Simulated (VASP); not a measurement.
# Ti3Sb in VASP: single point with PBE

Aim: the single point of Ti3Sb with PBE.

Program: VASP 6.6.1. These are calculated values, not measurements. Logs are shortened: lines on timing, memory, paths and dates and some standing lists are left out, and cuts for length are marked.

## Step 1: The cell of the first run

The cell holds a slab with vacuum, 8 atoms: a = 3.921 Å, b = 3.921 Å, c = 25.368 Å, α = 90.00°, β = 90.00°, γ = 90.00°.

## Step 2: Single point, PBE

Contents of INCAR:

```
PREC     = Accurate       # precision mode
ENCUT    = 400            # plane-wave cutoff, eV
EDIFF    = 1E-6           # SCF threshold, eV
ISMEAR   = 0              # smearing method
SIGMA    = 0.05           # smearing width, eV
LREAL    = False          # projectors in reciprocal space
LASPH    = True           # aspherical terms in the spheres
NELM     = 120            # most SCF steps
ALGO     = Normal         # electronic algorithm
ISIF     = 2              # what is computed and relaxed
LWAVE    = False          # write WAVECAR
LCHARG   = False          # write CHGCAR
LDIPOL   = True         
IDIPOL   = 3            
DIPOL    = 0.5 0.5 0.499
GGA      = PE             # functional
NBANDS   = 51             # bands
GGA_COMPAT= False        
NELMDL   = -8
```

Contents of KPOINTS:

```
regular mesh
0
Gamma
  7 7 1
```

Contents of POSCAR:

```
Ti3Sb
1.0
    3.9207546600      0.0000000000      0.0000000000
    0.0000000000      3.9207546600      0.0000000000
    0.0000000000      0.0000000000     25.3682418740
Ti Sb
6 2
Direct
    0.0000000000      0.5000000000      0.3547742900
    0.5000000000      0.0000000000      0.3547742900
    0.5000000000      0.5000000000      0.4540976200
    0.0000000000      0.0000000000      0.5469984090
    0.5000000000      0.0000000000      0.6426392210
    0.0000000000      0.5000000000      0.6426392210
    0.0000000000      0.0000000000      0.4363001200
    0.5000000000      0.5000000000      0.5630931836
```

Potentials or basis: VASP PAW PBE potentials, release 64 (Ti_sv, Sb).

Started as:

```
cat potpaw_PBE.64/Ti_sv/POTCAR potpaw_PBE.64/Sb/POTCAR > POTCAR
mpirun -np 1 vasp_std > vasp.out
```

OUTCAR:

```text
PREC = Accurate
   ENCUT = 400
   EDIFF = 1E-6
   ISMEAR = 0
   LREAL = False
   LASPH = True
   NELM = 120
   ISIF = 2
   GGA = PE
   NELMDL = -8

 ion  position               nearest neighbor table
   1  0.000  0.500  0.355-   2 2.77   2 2.77   2 2.77   2 2.77   7 2.85   7 2.85
   2  0.500  0.000  0.355-   1 2.77   1 2.77   1 2.77   1 2.77   7 2.85   7 2.85
   3  0.500  0.500  0.454-   8 2.77   7 2.81   7 2.81   7 2.81   7 2.81
   4  0.000  0.000  0.547-   8 2.80   8 2.80   8 2.80   8 2.80   7 2.81
   5  0.500  0.000  0.643-   6 2.77   6 2.77   6 2.77   6 2.77   8 2.81   8 2.81
   6  0.000  0.500  0.643-   5 2.77   5 2.77   5 2.77   5 2.77   8 2.81   8 2.81
   7  0.000  0.000  0.436-   4 2.81   3 2.81   3 2.81   3 2.81   3 2.81   1 2.85   2 2.85   2 2.85
                             1 2.85
   8  0.500  0.500  0.563-   3 2.77   4 2.80   4 2.80   4 2.80   4 2.80   5 2.81   6 2.81   6 2.81
                             5 2.81

  LATTYP: Found a simple tetragonal cell.
 ALAT       =     3.9207546600
 C/A-ratio  =     6.4702446528

  Lattice vectors:

 A1 = (   3.9207546600,   0.0000000000,   0.0000000000)
 A2 = (   0.0000000000,   3.9207546600,   0.0000000000)
 A3 = (   0.0000000000,   0.0000000000,  25.3682418740)

Analysis of symmetry for initial positions (statically):
=====================================================================
 Subroutine PRICEL returns:
 Original cell was already a primitive cell.

 Routine SETGRP: Setting up the symmetry group for a
 simple tetragonal supercell.

 Subroutine GETGRP returns: Found  8 space group operations
 (whereof  8 operations were pure point group operations)
 out of a pool of 16 trial point group operations.

The static configuration has the point symmetry C_4v.

Analysis of symmetry for dynamics (positions and initial velocities):
=====================================================================
 Subroutine PRICEL returns:
 Original cell was already a primitive cell.

 Routine SETGRP: Setting up the symmetry group for a
 simple tetragonal supercell.

 Subroutine GETGRP returns: Found  8 space group operations
 (whereof  8 operations were pure point group operations)
 out of a pool of 16 trial point group operations.

The dynamic configuration has the point symmetry C_4v.

 Subroutine INISYM returns: Found  8 space group operations
 (whereof  8 operations are pure point group operations),
 and found     1 'primitive' translations

----------------------------------------------------------------------------------------

                                     Primitive cell

  volume of cell :     389.9687

  direct lattice vectors                    reciprocal lattice vectors
     3.920754660  0.000000000  0.000000000     0.255052939  0.000000000  0.000000000
     0.000000000  3.920754660  0.000000000     0.000000000  0.255052939  0.000000000
     0.000000000  0.000000000 25.368241874     0.000000000  0.000000000  0.039419366

  length of vectors
     3.920754660  3.920754660 25.368241874     0.255052939  0.255052939  0.039419366

  position of ions in fractional coordinates (direct lattice)
     0.000000000  0.500000000  0.354774290
     0.500000000  0.000000000  0.354774290
     0.500000000  0.500000000  0.454097620
     0.000000000  0.000000000  0.546998409
     0.500000000  0.000000000  0.642639221
     0.000000000  0.500000000  0.642639221
     0.000000000  0.000000000  0.436300120
     0.500000000  0.500000000  0.563093184

  ion indices of the primitive-cell ions
   primitive index   ion index
                 1           1
                 2           2
                 3           3
                 4           4
                 5           5
                 6           6
                 7           7
                 8           8

----------------------------------------------------------------------------------------

 KPOINTS: regular mesh

Automatic generation of k-mesh.
 Grid dimensions read from file:
 generate k-points for:    7    7    1

 Generating k-lattice:

  Cartesian coordinates                     Fractional coordinates (reciprocal lattice)
     0.036436134  0.000000000  0.000000000     0.142857143  0.000000000  0.000000000
     0.000000000  0.036436134  0.000000000     0.000000000  0.142857143  0.000000000
     0.000000000  0.000000000  0.039419366     0.000000000  0.000000000  1.000000000

  Length of vectors
     0.036436134  0.036436134  0.039419366

  Shift w.r.t. Gamma in fractional coordinates (k-lattice)
     0.000000000  0.000000000  0.000000000

 Subroutine IBZKPT returns following result:
 ===========================================

 Found     10 irreducible k-points:

 Following reciprocal coordinates:
            Coordinates               Weight
  0.000000  0.000000  0.000000      1.000000
  0.142857  0.000000  0.000000      4.000000
  0.285714  0.000000  0.000000      4.000000
  0.428571  0.000000  0.000000      4.000000
  0.142857  0.142857  0.000000      4.000000
  0.285714  0.142857  0.000000      8.000000
  0.428571  0.142857  0.000000      8.000000
  0.285714  0.285714  0.000000      4.000000
  0.428571  0.285714  0.000000      8.000000
  0.428571  0.428571  0.000000      4.000000
   k-points           NKPTS =     10   k-points in BZ     NKDIM =     10   number of bands    NBANDS=     51
   number of dos      NEDOS =    301   number of ions     NIONS =      8
   total plane-waves  NPLWV = 131712
   dimension x,y,z NGX =    28 NGY =   28 NGZ =  168
   dimension x,y,z NGXF=    56 NGYF=   56 NGZF=  336
   ions per type =               6   2
   NGX,Y,Z   is equivalent  to a cutoff of  11.87, 11.87, 11.01 a.u.
   NGXF,Y,Z  is equivalent  to a cutoff of  23.74, 23.74, 22.02 a.u.
 SYSTEM =  unknown system
   PREC   = accura    normal or accurate (medium, high low for compatibility)
   ISTART =      0    job   : 0-new  1-cont  2-samecut
   ICHARG =      2    charge: 1-file 2-atom 10-const
   ISPIN  =      1    spin polarized calculation?
   LNONCOLLINEAR =      F non collinear calculations
   LSORBIT =      F    spin-orbit coupling
   LASPH  =      T    aspherical Exc in radial PAW
   ENCUT  =  400.0 eV  29.40 Ry    5.42 a.u.   6.39  6.39 41.37*2*pi/ulx,y,z
   NELM   =    120;   NELMIN=  2; NELMDL= -8     # of ELM steps
   EDIFF  = 0.1E-05   stopping-criterion for ELM
   LREAL  =      F    real-space projection
   EDIFFG = 0.1E-04   stopping-criterion for IOM
   NSW    =      0    number of steps for IOM
   IBRION =     -1    ionic relax: 0-MD 1-quasi-New 2-CG
   NFREE  =      0    steps in history (QN), initial steepest desc. (CG)
   ISIF   =      2    stress and relaxation
   ISYM   =      2    0-nonsym 1-usesym 2-fastsym
   POTIM  = 0.5000    time-step for ionic-motion
   TEBEG  =    0.0;   TEEND  =   0.0 temperature during run
   PSTRESS=    0.0 pullay stress
   NELECT =      82.0000    total number of electrons
   NUPDOWN=      -1.0000    fix difference up-down
   EMIN   =  10.00;   EMAX   =-10.00  energy-range for DOS
   EFERMI =   0.00;   METHOD = LEGACY
   ISMEAR =     0;   SIGMA  =   0.05  broadening in eV -4-tet -1-fermi 0-gaus
   EFERMI_NEDOS =   21; number of points for ismear=-14 and -15
   IALGO  =     38    algorithm
   IMIX   =      4    mixing-type and parameters
     AMIX     =   0.40;   BMIX     =  1.00
     AMIX_MAG =   1.60;   BMIX_MAG =  1.00
  volume/ion in A,a.u.               =      48.75       328.95
  Fermi-wavevector in a.u.,A,eV,Ry     =   0.973501  1.839649 12.894287  0.947703
  Thomas-Fermi vector in A             =   2.103885
   LORBIT       =      0    0 simple, 1 ext, 2 COOP (PROOUT), +10 PAW based schemes
   GGA     = PE    functional components
   LHFCALC =     F    Hartree Fock is set to
   AEXX    =    0.0000 exact exchange contribution
   IVDW    =     0    specifies the selected vdW correction
   LEPSILON=     F    determine dielectric tensor
   LRPA    =     F    only Hartree local field effects (RPA)
 non-spin polarized calculation
 Gauss-broadening in eV      SIGMA  =   0.05
  energy-cutoff  :      400.00
  volume of cell :      389.97
 maximum number of plane-waves:      7119
 NGX is ok and might be reduce to    28
   NGX = 13   NGY = 13   NGZ = 83

 dipolmoment           0.000000      0.000000     -0.004230 electrons x Angstroem

 number of electron      81.9999964 magnetization

 dipolmoment           0.000000      0.000000      0.004297 electrons x Angstroem

 Free energy of the ion-electron system (eV)
  ---------------------------------------------------
  ext. energy  EPLUGINS =         0.00000000
  ---------------------------------------------------
  free energy    TOTEN  =       -53.75286750 eV

  energy without entropy =      -53.73838706  energy(sigma->0) =      -53.74562728

 E-fermi :   0.8459     XC(G=0):  -5.1900

 val. band max:        0.8388510019   @ k =   0.0000   0.0000   0.0000
 cond. band min:       0.8697112355   @ k =   0.2857   0.0000   0.0000
 fundamental gap:      0.0308602336
 Fermi energy:         0.8459330828

 k-point     1 :       0.0000    0.0000    0.0000
  band No.  band energies     occupation
      1     -56.2888      2.00000
      2     -56.2638      2.00000
      3     -56.0554      2.00000
      4     -56.0144      2.00000
      5     -55.9170      2.00000
      6     -55.8756      2.00000
[... 43 lines left out ...]
     50       2.5470      0.00000
     51       2.5705      0.00000

 k-point     2 :       0.1429    0.0000    0.0000
  band No.  band energies     occupation
      1     -56.2887      2.00000
      2     -56.2637      2.00000
      3     -56.0485      2.00000
      4     -56.0075      2.00000
      5     -55.9240      2.00000
      6     -55.8827      2.00000
[... 424 lines left out ...]
 k-point    10 :       0.4286    0.4286    0.0000
  band No.  band energies     occupation
      1     -56.2864      2.00000
      2     -56.2615      2.00000
      3     -55.9885      2.00000
      4     -55.9817      2.00000
      5     -55.9474      2.00000
      6     -55.9406      2.00000
[... 43 lines left out ...]
     50       2.5596      0.00000
     51       2.6740      0.00000

------------------------ aborting loop because EDIFF is reached ----------------------------------------

 vacuum level on the upper side and lower side of the slab       (xc-potential included)        -0.349        -0.401

  FORCE on cell =-STRESS in cart. coord.  units (eV):
  Direction    XX          YY          ZZ          XY          YZ          ZX
  --------------------------------------------------------------------------------------
  -------------------------------------------------------------------------------------
  Total       -3.9772081     -3.9772081     -1.5285808      0.0000000     -0.0000000      0.0000000
  in kB      -16.3402686    -16.3402686     -6.2801393      0.0000000     -0.0000000      0.0000000
  external PRESSURE =     -12.9868922 kB  Pullay stress =       0.0000000 kB

 VOLUME and BASIS-vectors are now :
 -----------------------------------------------------------------------------
  energy-cutoff  :      400.00
  volume of cell :      389.97
      direct lattice vectors                 reciprocal lattice vectors
     3.920754660  0.000000000  0.000000000     0.255052939  0.000000000  0.000000000
     0.000000000  3.920754660  0.000000000     0.000000000  0.255052939  0.000000000
     0.000000000  0.000000000 25.368241874     0.000000000  0.000000000  0.039419366

 POSITION                                       TOTAL-FORCE (eV/Angst)
 -----------------------------------------------------------------------------------
      0.00000      1.96038      9.00000        -0.000000      0.000000      0.240115
      1.96038      0.00000      9.00000        -0.000000     -0.000000      0.240115
      1.96038      1.96038     11.51966        -0.000000      0.000000     -0.306955
      0.00000      0.00000     13.87639         0.000000     -0.000000     -0.009647
      1.96038      0.00000     16.30263        -0.000000     -0.000000      0.010389
      0.00000      1.96038     16.30263        -0.000000     -0.000000      0.010389
      0.00000      0.00000     11.06817        -0.000000     -0.000000     -0.186666
      1.96038      1.96038     14.28468        -0.000000      0.000000      0.002261
 -----------------------------------------------------------------------------------
    total drift:                                0.000000     -0.000000      0.001742

  FREE ENERGIE OF THE ION-ELECTRON SYSTEM (eV)
  ---------------------------------------------------
  free  energy   TOTEN  =       -53.7528675047 eV

  energy  without entropy=      -53.7383870567  energy(sigma->0) =      -53.74562728

 vacuum level on the upper side and lower side of the slab         5.004         4.950
```

Run time: 5.7 min. Hardware: 1 thread of Intel Xeon 8481C, shared host; peak memory 0.38 GiB.

What came out:

```yaml
Free_energy: -53.7529 eV
Largest_force: 0.307 eV/Å
Band_gap_on_the_k_mesh: zero (bands 41 and 42 overlap by 0.24 eV)
```

Forces on the atoms (eV/Å):
```
Ti   0.000  0.000  0.240
Ti   0.000  0.000  0.240
Ti   0.000  0.000 -0.307
Ti   0.000  0.000 -0.010
Ti   0.000  0.000  0.010
Ti   0.000  0.000  0.010
Sb   0.000  0.000 -0.187
Sb   0.000  0.000  0.002
```

Caveat: spin-orbit coupling is left out, which moves the levels of the heavy elements.

The gap in the log of VASP goes by the Fermi energy; the results here count the filled bands.